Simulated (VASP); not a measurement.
# SiS2 (I-42d) in VASP: notebook, part 2 of 2

VASP 6.6.1. Earlier steps stand in the parts before.

**5. Single point, PBEsol (23.87 Å³/atom)**

This run uses another cell than the first one, of 23.87 Å³/atom.

INCAR reads:

```
  PREC = Accurate
  ENCUT = 500
  EDIFF = 1E-6
  ISMEAR = 0
  SIGMA = 0.02
  LREAL = F
  LASPH = T
  NELM = 120
  ALGO = Normal
  ISIF = 2
  LWAVE = F
  LCHARG = F
  GGA = PS
  NBANDS = 25
  GGA_COMPAT = F
```

KPOINTS reads:

```
regular mesh
0
Gamma
  6 6 6
```

POSCAR reads:

```
SiS2
1.0
   -2.8763022088      2.8763022088      4.3280190350
    2.8763022088     -2.8763022088      4.3280190350
    2.8763022088      2.8763022088     -4.3280190350
Si S
2 4
Direct
    0.0000000000      0.0000000000      0.0000000000
    0.7500000000      0.2500000000      0.5000000000
    0.3750000000      0.3305617840      0.4555617840
    0.6694382160      0.1250000000      0.0444382160
    0.8750000000      0.9194382160      0.5444382160
    0.0805617840      0.6250000000      0.9555617840
```

Potentials or basis: VASP PAW PBE potentials, release 64 (Si, S).

On the command line:

```bash
cat potpaw_PBE.64/Si/POTCAR potpaw_PBE.64/S/POTCAR > POTCAR
mpirun -np 1 vasp_std > vasp.out
```

OUTCAR:

```text
PREC = Accurate
   ENCUT = 500
   EDIFF = 1E-6
   ISMEAR = 0
   LREAL = F
   LASPH = T
   NELM = 120
   ISIF = 2
   GGA = PS

 ion  position               nearest neighbor table
   1  0.000  0.000  0.000-   3 2.15   4 2.15   5 2.15   6 2.15
   2  0.750  0.250  0.500-   3 2.15   4 2.15   5 2.15   6 2.15
   3  0.375  0.331  0.456-   1 2.15   2 2.15
   4  0.669  0.125  0.044-   1 2.15   2 2.15
   5  0.875  0.919  0.544-   1 2.15   2 2.15
   6  0.081  0.625  0.956-   1 2.15   2 2.15

  LATTYP: Found a body centered tetragonal cell.
 ALAT       =     5.7526044176
 C/A-ratio  =     1.5047163757

  Lattice vectors:

 A1 = (  -2.8763022088,   2.8763022088,   4.3280190350)
 A2 = (   2.8763022088,  -2.8763022088,   4.3280190350)
 A3 = (   2.8763022088,   2.8763022088,  -4.3280190350)

Analysis of symmetry for initial positions (statically):
=====================================================================
 Subroutine PRICEL returns:
 Original cell was already a primitive cell.

 Routine SETGRP: Setting up the symmetry group for a
 body centered tetragonal supercell.

 Subroutine GETGRP returns: Found  8 space group operations
 (whereof  4 operations were pure point group operations)
 out of a pool of 16 trial point group operations.

The static configuration has the point symmetry S_4 .
 The point group associated with its full space group is D_2d.

Analysis of symmetry for dynamics (positions and initial velocities):
=====================================================================
 Subroutine PRICEL returns:
 Original cell was already a primitive cell.

 Routine SETGRP: Setting up the symmetry group for a
 body centered tetragonal supercell.

 Subroutine GETGRP returns: Found  8 space group operations
 (whereof  4 operations were pure point group operations)
 out of a pool of 16 trial point group operations.

The dynamic configuration has the point symmetry S_4 .
 The point group associated with its full space group is D_2d.

 Subroutine INISYM returns: Found  8 space group operations
 (whereof  4 operations are pure point group operations),
 and found     1 'primitive' translations

----------------------------------------------------------------------------------------

                                     Primitive cell

  volume of cell :     143.2248

  direct lattice vectors                    reciprocal lattice vectors
    -2.876302209  2.876302209  4.328019035     0.000000000  0.173834307  0.115526294
     2.876302209 -2.876302209  4.328019035     0.173834307  0.000000000  0.115526294
     2.876302209  2.876302209 -4.328019035     0.173834307  0.173834307  0.000000000

  length of vectors
     5.939526712  5.939526712  5.939526712     0.208721563  0.208721563  0.245838834

  position of ions in fractional coordinates (direct lattice)
     0.000000000  0.000000000  0.000000000
     0.750000000  0.250000000  0.500000000
     0.375000000  0.330561784  0.455561784
     0.669438216  0.125000000  0.044438216
     0.875000000  0.919438216  0.544438216
     0.080561784  0.625000000  0.955561784

  ion indices of the primitive-cell ions
[... 31 lines left out ...]

 Found     30 irreducible k-points:

 Following reciprocal coordinates:
            Coordinates               Weight
  0.000000  0.000000  0.000000      1.000000
  0.166667  0.000000 -0.000000      8.000000
  0.333333  0.000000 -0.000000      8.000000
  0.500000  0.000000  0.000000      4.000000
  0.166667  0.166667 -0.000000      8.000000
  0.333333  0.166667 -0.000000     16.000000
[... 16 lines left out ...]
 -0.333333 -0.333333  0.166667      8.000000
 -0.166667 -0.333333  0.166667      8.000000
 [... further k-points ...]
   k-points           NKPTS =     30   k-points in BZ     NKDIM =     30   number of bands    NBANDS=     25
   number of dos      NEDOS =    301   number of ions     NIONS =      6
   total plane-waves  NPLWV = 110592
   dimension x,y,z NGX =    48 NGY =   48 NGZ =   48
   dimension x,y,z NGXF=    96 NGYF=   96 NGZF=   96
   ions per type =               2   4
   NGX,Y,Z   is equivalent  to a cutoff of  13.44, 13.44, 13.44 a.u.
   NGXF,Y,Z  is equivalent  to a cutoff of  26.87, 26.87, 26.87 a.u.
 SYSTEM =  unknown system
   PREC   = accura    normal or accurate (medium, high low for compatibility)
   ISTART =      0    job   : 0-new  1-cont  2-samecut
   ICHARG =      2    charge: 1-file 2-atom 10-const
   ISPIN  =      1    spin polarized calculation?
   LNONCOLLINEAR =      F non collinear calculations
   LSORBIT =      F    spin-orbit coupling
   LASPH  =      T    aspherical Exc in radial PAW
   ENCUT  =  500.0 eV  36.75 Ry    6.06 a.u.  10.83 10.83 10.83*2*pi/ulx,y,z
   NELM   =    120;   NELMIN=  2; NELMDL= -5     # of ELM steps
   EDIFF  = 0.1E-05   stopping-criterion for ELM
   LREAL  =      F    real-space projection
   EDIFFG = 0.1E-04   stopping-criterion for IOM
   NSW    =      0    number of steps for IOM
   IBRION =     -1    ionic relax: 0-MD 1-quasi-New 2-CG
   NFREE  =      0    steps in history (QN), initial steepest desc. (CG)
   ISIF   =      2    stress and relaxation
   ISYM   =      2    0-nonsym 1-usesym 2-fastsym
   POTIM  = 0.5000    time-step for ionic-motion
   TEBEG  =    0.0;   TEEND  =   0.0 temperature during run
   PSTRESS=    0.0 pullay stress
   NELECT =      32.0000    total number of electrons
   NUPDOWN=      -1.0000    fix difference up-down
   EMIN   =  10.00;   EMAX   =-10.00  energy-range for DOS
   EFERMI =   0.00;   METHOD = LEGACY
   ISMEAR =     0;   SIGMA  =   0.02  broadening in eV -4-tet -1-fermi 0-gaus
   EFERMI_NEDOS =   21; number of points for ismear=-14 and -15
   IALGO  =     38    algorithm
   IMIX   =      4    mixing-type and parameters
     AMIX     =   0.40;   BMIX     =  1.00
     AMIX_MAG =   1.60;   BMIX_MAG =  1.00
  volume/ion in A,a.u.               =      23.87       161.09
  Fermi-wavevector in a.u.,A,eV,Ry     =   0.993388  1.877230 13.426488  0.986819
  Thomas-Fermi vector in A             =   2.125266
   LORBIT       =      0    0 simple, 1 ext, 2 COOP (PROOUT), +10 PAW based schemes
   GGA     = PS    functional components
   LHFCALC =     F    Hartree Fock is set to
   AEXX    =    0.0000 exact exchange contribution
   IVDW    =     0    specifies the selected vdW correction
   LEPSILON=     F    determine dielectric tensor
   LRPA    =     F    only Hartree local field effects (RPA)
 non-spin polarized calculation
 Gauss-broadening in eV      SIGMA  =   0.02
  energy-cutoff  :      500.00
  volume of cell :      143.22
 maximum number of plane-waves:      3668
 NGX is ok and might be reduce to    48
   NGX = 21   NGY = 21   NGZ = 21

 number of electron      31.9999999 magnetization

 Free energy of the ion-electron system (eV)
  ---------------------------------------------------
  ext. energy  EPLUGINS =         0.00000000
  ---------------------------------------------------
  free energy    TOTEN  =       -32.87018729 eV

  energy without entropy =      -32.87018729  energy(sigma->0) =      -32.87018729

 E-fermi :   2.0641     XC(G=0):  -8.6569

 val. band max:        1.9481961401   @ k =  -0.3333   0.3333   0.3333
 cond. band min:       5.2965473150   @ k =   0.0000   0.0000   0.0000
 fundamental gap:      3.3483511749
 Fermi energy:         2.0640891123

 k-point     1 :       0.0000    0.0000    0.0000
  band No.  band energies     occupation
      1     -11.9439      2.00000
      2      -9.7251      2.00000
      3      -9.7251      2.00000
      4      -9.2459      2.00000
      5      -6.3638      2.00000
      6      -2.8021      2.00000
[... 661 lines left out ...]
     24       9.3813      0.00000
     25       9.7253      0.00000

 [... further k-points ...]

------------------------ aborting loop because EDIFF is reached ----------------------------------------

  FORCE on cell =-STRESS in cart. coord.  units (eV):
  Direction    XX          YY          ZZ          XY          YZ          ZX
  --------------------------------------------------------------------------------------
  -------------------------------------------------------------------------------------
  Total       -1.8049866     -1.8049866     -1.8431034      0.0000000     -0.0000000      0.0000000
  in kB      -20.1913980    -20.1913980    -20.6177892      0.0000000     -0.0000000      0.0000000
  external PRESSURE =     -20.3335284 kB  Pullay stress =       0.0000000 kB

 VOLUME and BASIS-vectors are now :
 -----------------------------------------------------------------------------
  energy-cutoff  :      500.00
  volume of cell :      143.22
      direct lattice vectors                 reciprocal lattice vectors
    -2.876302209  2.876302209  4.328019035     0.000000000  0.173834307  0.115526294
     2.876302209 -2.876302209  4.328019035     0.173834307  0.000000000  0.115526294
     2.876302209  2.876302209 -4.328019035     0.173834307  0.173834307  0.000000000

 POSITION                                       TOTAL-FORCE (eV/Angst)
 -----------------------------------------------------------------------------------
      0.00000      0.00000      0.00000        -0.000000      0.000000      0.000000
      0.00000      2.87630      2.16401        -0.000000      0.000000     -0.000000
      1.18252      1.43815      1.08200        -0.003463      0.000000     -0.000000
     -1.43815      1.69379      3.24601        -0.000000      0.003463     -0.000000
      1.69379      1.43815      5.41002         0.003463      0.000000     -0.000000
      4.31445      1.18252     -1.08200        -0.000000     -0.003463     -0.000000
 -----------------------------------------------------------------------------------
    total drift:                                0.000000      0.000000      0.000000

  FREE ENERGIE OF THE ION-ELECTRON SYSTEM (eV)
  ---------------------------------------------------
  free  energy   TOTEN  =       -32.8701872860 eV

  energy  without entropy=      -32.8701872860  energy(sigma->0) =      -32.87018729
```

OSZICAR:

```text
N       E                     dE             d eps       ncg     rms          rms(c)
DAV:   1     0.144680300757E+03    0.14468E+03   -0.12688E+04  1500   0.103E+03
DAV:   2    -0.214312356780E+02   -0.16611E+03   -0.15669E+03  2041   0.184E+02
DAV:   3    -0.333773299300E+02   -0.11946E+02   -0.11848E+02  2008   0.527E+01
DAV:   4    -0.335944793280E+02   -0.21715E+00   -0.21697E+00  1832   0.864E+00
DAV:   5    -0.336004243425E+02   -0.59450E-02   -0.59436E-02  2012   0.141E+00    0.161E+01
DAV:   6    -0.329707936744E+02    0.62963E+00   -0.88167E-01  1709   0.391E+00    0.102E+01
DAV:   7    -0.328775594609E+02    0.93234E-01   -0.43090E-01  1883   0.278E+00    0.219E+00
DAV:   8    -0.328699659226E+02    0.75935E-02   -0.51327E-02  1829   0.106E+00    0.755E-01
DAV:   9    -0.328701799393E+02   -0.21402E-03   -0.33992E-03  1991   0.326E-01    0.269E-01
DAV:  10    -0.328701378001E+02    0.42139E-04   -0.62056E-04  1855   0.121E-01    0.169E-01
DAV:  11    -0.328701814146E+02   -0.43614E-04   -0.97144E-05  1884   0.590E-02    0.233E-02
DAV:  12    -0.328701864133E+02   -0.49986E-05   -0.74694E-06  1935   0.154E-02    0.229E-02
DAV:  13    -0.328701872860E+02   -0.87278E-06   -0.20647E-06  1445   0.770E-03
   1 F= -.32870187E+02 E0= -.32870187E+02  d E =-.546188E-18
```

stdout:

```text
POSCAR found type information on POSCAR SiS
 POSCAR found :  2 types and       6 ions
 scaLAPACK will be used
 -----------------------------------------------------------------------------
|                                                                             |
|                                                                             |
|     You enforced a specific xc type in the INCAR file but a different       |
|     I HOPE YOU KNOW WHAT YOU ARE DOING!                                     |
|                                                                             |
 -----------------------------------------------------------------------------

 LDA part: xc-table for (Slater+PW92), standard interpolation
 POSCAR, INCAR and KPOINTS ok, starting setup
 FFT: planning ... GRIDC
 FFT: planning ... GRID_SOFT
 FFT: planning ... GRID
 WAVECAR not read
 entering main loop
```

Wall time 3.8 min (1 thread of AMD EPYC 7R13, shared host); peak memory 0.31 GiB.

Results:

| Property | Result |
| --- | --- |
| Free energy | -32.8702 eV |
| Pressure | -2.0 GPa |
| Largest force | 0.003 eV/Å |
| Band gap on the k mesh | 3.35 eV (least direct gap 3.36 eV) |

Forces on the atoms (eV/Å):
```
Si   0.000  0.000  0.000
Si   0.000  0.000  0.000
S   -0.003  0.000  0.000
S    0.000  0.003  0.000
S    0.003  0.000  0.000
S    0.000 -0.003  0.000
```

Levels at points of the mesh, in eV from the valence-band top:
```
           k point  band 14  band 15  band 16  band 17  band 18  band 19
(0.00, 0.00, 0.00)    -0.52    -0.52    -0.15     3.35     3.95     4.60
(0.50, 0.00, 0.00)    -0.82    -0.28    -0.16     3.66     4.26     4.58
(0.50, 0.50, 0.00)    -0.65    -0.23    -0.23     3.73     3.73     4.73
(0.50, 0.50, 0.50)    -1.82    -0.06    -0.06     3.57     3.57     3.82
```

Caveat: the PAW data sets were made with another functional, which shifts forces and pressure a little.

**6. The runs side by side**

```csv
cell,gap on the mesh (eV),pressure (GPa),largest force (eV/Å)
"a = 5.801 Å, angles 123.4, 123.4, 84.2°, 6 atoms, atomic positions A",2.92,-0.1,0.01
"a = 5.848 Å, angles 123.1, 123.1, 84.7°, 6 atoms, atomic positions B",3.06,-0.8,0.01
"a = 5.889 Å, angles 122.7, 122.7, 85.4°, 6 atoms, atomic positions C",3.19,-1.4,-
"a = 5.940 Å, angles 122.1, 122.1, 86.4°, 6 atoms, atomic positions D",3.35,-2.0,-
```

Alike in all rows: task single point; level PBEsol; potentials or basis VASP PAW PBE potentials, release 64 (Si, S); no spin polarisation; k mesh 6 × 6 × 6; cutoff (eV) 500; smearing gaussian 0.02 eV.

Caveats: the PAW data sets were made with another functional, which shifts forces and pressure a little.

Total energies depend on the potentials used, so only differences within one code and one set of settings carry meaning.
